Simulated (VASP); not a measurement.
# Al4FeCo3 (P4/mmm) in VASP: further runs, part 2 of 2

VASP 6.6.1. The steps go on from the part before.

### 5 Single point, PBE

This run uses another cell than the first one, of 11.63 Å³/atom.

Input file INCAR:

```
SYSTEM = Al4FeCo3
PREC = Accurate
ENCUT = 520
EDIFF = 1E-6
ISMEAR = 0
SIGMA = 0.1
LREAL = .FALSE.
LASPH = .TRUE.
NELM = 100
ALGO = Fast
ISIF = 2
LWAVE = .FALSE.
LCHARG = .FALSE.
GGA = PE
NBANDS = 34
```

Input file KPOINTS:

```
Automatic mesh
0
G
  10 10 8
  0 0 0
```

Input file POSCAR:

```
Al4FeCo3
1.0
    4.0361279000      0.0000000000      0.0000000000
    0.0000000000      4.0361279000      0.0000000000
    0.0000000000      0.0000000000      5.7113199000
Al Fe Co
4 1 3
Direct
    0.0000000000      0.5000000000      0.7471940000
    0.0000000000      0.5000000000      0.2528060000
    0.5000000000      0.0000000000      0.7471940000
    0.5000000000      0.0000000000      0.2528060000
    0.0000000000      0.0000000000      0.5000000000
    0.0000000000      0.0000000000      0.0000000000
    0.5000000000      0.5000000000      0.0000000000
    0.5000000000      0.5000000000      0.5000000000
```

The run is started by

```
cat potpaw_PBE.64/Al/POTCAR potpaw_PBE.64/Fe/POTCAR potpaw_PBE.64/Co/POTCAR > POTCAR
mpirun -np 1 vasp_std > vasp.out
```

It took 3.8 min on 1 thread of AMD EPYC 9R45 (Zen 5), shared host; peak memory 0.39 GiB.

Results (log left out):

| Item | Value |
| --- | --- |
| Free energy | -48.7479 eV |
| Pressure | 0.0 GPa |
| Largest force | 0.010 eV/Å |
| Band gap on the k mesh | zero (an odd number of electrons rules out a gap without spin polarisation) |

Forces on the atoms (eV/Å):
```
Al   0.000  0.000  0.010
Al   0.000  0.000 -0.010
Al   0.000  0.000  0.010
Al   0.000  0.000 -0.010
Fe   0.000  0.000  0.000
Co   0.000  0.000  0.000
Co   0.000  0.000  0.000
Co   0.000  0.000  0.000
```

Levels at points of the mesh, in eV from the Fermi level:
```tsv
k point	band 22	band 23	band 24	band 25	band 26	band 27
(0.00, 0.00, 0.00)	0.04	0.20	0.55	0.77	2.78	2.78
(0.50, 0.00, 0.00)	-0.53	-0.30	0.00	0.53	0.96	2.04
(0.50, 0.50, 0.00)	-0.71	-0.19	-0.19	0.09	0.25	0.73
(0.00, 0.00, 0.50)	0.54	0.54	0.54	0.72	0.72	1.85
(0.50, 0.00, 0.50)	-0.98	-0.98	-0.74	3.27	3.29	3.32
(0.50, 0.50, 0.50)	-0.73	-0.46	-0.46	0.38	0.39	0.77
```

Caveat: the run has no spin polarisation. Spin polarisation is off, so any magnetic state and its effect on volume and gap are missing.

### 6 Single point, PBE (11.98 Å³/atom)

This run uses another cell than the first one, of 11.98 Å³/atom.

Input file INCAR:

```
ALGO = Fast ; EDIFF = 1E-7
ENCUT = 520 ; GGA = PE
ISIF = 2 ; ISMEAR = 0
LASPH = True ; LCHARG = False
LREAL = False ; LWAVE = False
NBANDS = 34 ; NELM = 60
PREC = Accurate ; SIGMA = 0.1
```

Input file KPOINTS:

```
k-points
0
Gamma
  10 10 8
```

Edit POSCAR of step 5 so:

```diff
@@ -2,5 +2,5 @@
 1.0
-    4.0361279000      0.0000000000      0.0000000000
-    0.0000000000      4.0361279000      0.0000000000
-    0.0000000000      0.0000000000      5.7113199000
+    4.0760921614      0.0000000000      0.0000000000
+    0.0000000000      4.0760921614      0.0000000000
+    0.0000000000      0.0000000000      5.7678712996
 Al Fe Co
```

Potentials or basis: VASP PAW PBE potentials, release 64 (Al, Fe, Co).

The run is started by

```
cat potpaw_PBE.64/Al/POTCAR potpaw_PBE.64/Fe/POTCAR potpaw_PBE.64/Co/POTCAR > POTCAR
mpirun -np 1 vasp_std > vasp.out
```

OUTCAR:

```text
EDIFF = 1E-7
   ENCUT = 520
   GGA = PE
   ISIF = 2
   ISMEAR = 0
   LASPH = True
   LREAL = False
   NELM = 60
   PREC = Accurate

 ion  position               nearest neighbor table
   1  0.000  0.500  0.747-   5 2.49   8 2.49   5 2.49   8 2.49   7 2.51   6 2.51   7 2.51   6 2.51
                             2 2.85   3 2.88   3 2.88   3 2.88   3 2.88   2 2.92
   2  0.000  0.500  0.253-   5 2.49   8 2.49   5 2.49   8 2.49   7 2.51   6 2.51   7 2.51   6 2.51
                             1 2.85   4 2.88   4 2.88   4 2.88   4 2.88   1 2.92
   3  0.500  0.000  0.747-   5 2.49   8 2.49   8 2.49   5 2.49   7 2.51   7 2.51   6 2.51   6 2.51
                             4 2.85   1 2.88   1 2.88   1 2.88   1 2.88   4 2.92
   4  0.500  0.000  0.253-   5 2.49   8 2.49   8 2.49   5 2.49   7 2.51   7 2.51   6 2.51   6 2.51
                             3 2.85   2 2.88   2 2.88   2 2.88   2 2.88   3 2.92
   5  0.000  0.000  0.500-   1 2.49   2 2.49   3 2.49   4 2.49   1 2.49   2 2.49   3 2.49   4 2.49
                             8 2.88   8 2.88   8 2.88   8 2.88   6 2.88   6 2.88
   6  0.000  0.000  0.000-   1 2.51   2 2.51   3 2.51   4 2.51   1 2.51   2 2.51   3 2.51   4 2.51
                             7 2.88   7 2.88   7 2.88   7 2.88   5 2.88   5 2.88
   7  0.500  0.500  0.000-   1 2.51   2 2.51   3 2.51   4 2.51   3 2.51   4 2.51   1 2.51   2 2.51
                             6 2.88   6 2.88   6 2.88   6 2.88   8 2.88   8 2.88
   8  0.500  0.500  0.500-   1 2.49   2 2.49   3 2.49   4 2.49   3 2.49   4 2.49   1 2.49   2 2.49
                             5 2.88   5 2.88   5 2.88   5 2.88   7 2.88   7 2.88

  LATTYP: Found a simple tetragonal cell.
 ALAT       =     4.0760921614
 C/A-ratio  =     1.4150492852

  Lattice vectors:

 A1 = (   4.0760921614,   0.0000000000,   0.0000000000)
 A2 = (   0.0000000000,   4.0760921614,   0.0000000000)
 A3 = (   0.0000000000,   0.0000000000,   5.7678712996)

Analysis of symmetry for initial positions (statically):
=====================================================================
 Subroutine PRICEL returns:
 Original cell was already a primitive cell.

 Routine SETGRP: Setting up the symmetry group for a
 simple tetragonal supercell.

 Subroutine GETGRP returns: Found 16 space group operations
[... 159 lines left out ...]
   LRPA    =     F    only Hartree local field effects (RPA)
 non-spin polarized calculation
 RMM-DIIS sequential band-by-band and
 Gauss-broadening in eV      SIGMA  =   0.10
  energy-cutoff  :      520.00
  volume of cell :       95.83
 maximum number of plane-waves:      2616
   NGX = 15   NGY = 15   NGZ = 21

 number of electron      47.0000018 magnetization

 Free energy of the ion-electron system (eV)
  ---------------------------------------------------
  ext. energy  EPLUGINS =         0.00000000
  ---------------------------------------------------
  free energy    TOTEN  =       -48.70263402 eV

  energy without entropy =      -48.68849942  energy(sigma->0) =      -48.69556672

 E-fermi :   9.3432     XC(G=0): -12.0989

 val. band max:        9.3368673666   @ k =   0.1000   0.0000   0.1250
 cond. band min:       9.3433812913   @ k =   0.5000   0.0000   0.0000
 fundamental gap:      0.0065139247
 Fermi energy:         9.3432148062

 k-point     1 :       0.0000    0.0000    0.0000
  band No.  band energies     occupation
      1      -1.1502      2.00000
      2       3.0072      2.00000
      3       3.2450      2.00000
      4       4.5557      2.00000
      5       5.8927      2.00000
      6       5.8927      2.00000
[... 877 lines left out ...]
     33      14.5298      0.00000
     34      15.3980      0.00000

 [... further k-points ...]

------------------------ aborting loop because EDIFF is reached ----------------------------------------

  FORCE on cell =-STRESS in cart. coord.  units (eV):
  Direction    XX          YY          ZZ          XY          YZ          ZX
  --------------------------------------------------------------------------------------
  -------------------------------------------------------------------------------------
  Total       -3.0155666     -3.0155666     -3.0262814      0.0000000      0.0000000     -0.0000000
  in kB      -50.4168784    -50.4168784    -50.5960187      0.0000000      0.0000000     -0.0000000
  external PRESSURE =     -50.4765918 kB  Pullay stress =       0.0000000 kB

 VOLUME and BASIS-vectors are now :
 -----------------------------------------------------------------------------
  energy-cutoff  :      520.00
  volume of cell :       95.83
      direct lattice vectors                 reciprocal lattice vectors
     4.076092161  0.000000000  0.000000000     0.245333020  0.000000000  0.000000000
     0.000000000  4.076092161  0.000000000     0.000000000  0.245333020  0.000000000
     0.000000000  0.000000000  5.767871300     0.000000000  0.000000000  0.173374187

 POSITION                                       TOTAL-FORCE (eV/Angst)
 -----------------------------------------------------------------------------------
      0.00000      2.03805      4.30972        -0.000000     -0.000000     -0.002146
      0.00000      2.03805      1.45815         0.000000      0.000000      0.002146
      2.03805      0.00000      4.30972        -0.000000      0.000000     -0.002146
      2.03805      0.00000      1.45815         0.000000     -0.000000      0.002146
      0.00000      0.00000      2.88394        -0.000000     -0.000000      0.000000
      0.00000      0.00000      0.00000        -0.000000     -0.000000      0.000000
      2.03805      2.03805      0.00000        -0.000000     -0.000000      0.000000
      2.03805      2.03805      2.88394        -0.000000     -0.000000      0.000000
 -----------------------------------------------------------------------------------
    total drift:                                0.000000      0.000000      0.000000

  FREE ENERGIE OF THE ION-ELECTRON SYSTEM (eV)
  ---------------------------------------------------
  free  energy   TOTEN  =       -48.7026340204 eV

  energy  without entropy=      -48.6884994244  energy(sigma->0) =      -48.69556672
```

stdout:

```text
POSCAR found type information on POSCAR AlFeCo
 POSCAR found :  3 types and       8 ions
 scaLAPACK will be used
 LDA part: xc-table for (Slater+PW92), standard interpolation
 POSCAR, INCAR and KPOINTS ok, starting setup
 FFT: planning ... GRIDC
 FFT: planning ... GRID_SOFT
 FFT: planning ... GRID
 WAVECAR not read
 entering main loop
```

Run time: 4.4 min. Hardware: 1 thread of AMD EPYC 9R45 (Zen 5), shared host; peak memory 0.4 GiB.

Results:

```
Free energy            : -48.7026 eV
Pressure               : -5.0 GPa
Band gap on the k mesh : zero (an odd number of electrons rules out a gap without spin polarisation)
```

Forces in eV/Å, atoms in the order of the input:
```
Al   0.000  0.000 -0.002
Al   0.000  0.000  0.002
Al   0.000  0.000 -0.002
Al   0.000  0.000  0.002
Fe   0.000  0.000  0.000
Co   0.000  0.000  0.000
Co   0.000  0.000  0.000
Co   0.000  0.000  0.000
```

Caveat: the cell stands under tension; the run has no spin polarisation. Spin polarisation is off, so any magnetic state and its effect on volume and gap are missing.

### 7 The runs side by side

| task | cell | cutoff (eV) | gap on the mesh (eV) | pressure (GPa) | largest force (eV/Å) |
| --- | --- | --- | --- | --- | --- |
| relaxation of shape and atoms at fixed volume | relaxed from a = 3.954, b = 3.954, c = 5.594 Å, 8 atoms, atomic positions A | 600 | none | 12.6 | - |
| single point | a = 3.996, b = 3.996, c = 5.653 Å, 8 atoms, atomic positions A | 520 | none | 5.8 | 0.01 |
| single point | a = 4.036, b = 4.036, c = 5.711 Å, 8 atoms, atomic positions B | 520 | none | 0.0 | 0.01 |
| single point | a = 4.076, b = 4.076, c = 5.768 Å, 8 atoms, atomic positions B | 520 | none | -5.0 | - |

Alike in all rows: level PBE; potentials or basis VASP PAW PBE potentials, release 64 (Al, Fe, Co); no spin polarisation; k mesh 10 × 10 × 8; smearing gaussian 0.1 eV.

Caveats: the run has no spin polarisation; the cell stands under pressure (at least some runs); the cell stands under tension (at least some runs).

Absolute energies hang on the potentials; compare differences alone.

The gap in the log of VASP goes by the Fermi energy; the results here count the filled bands.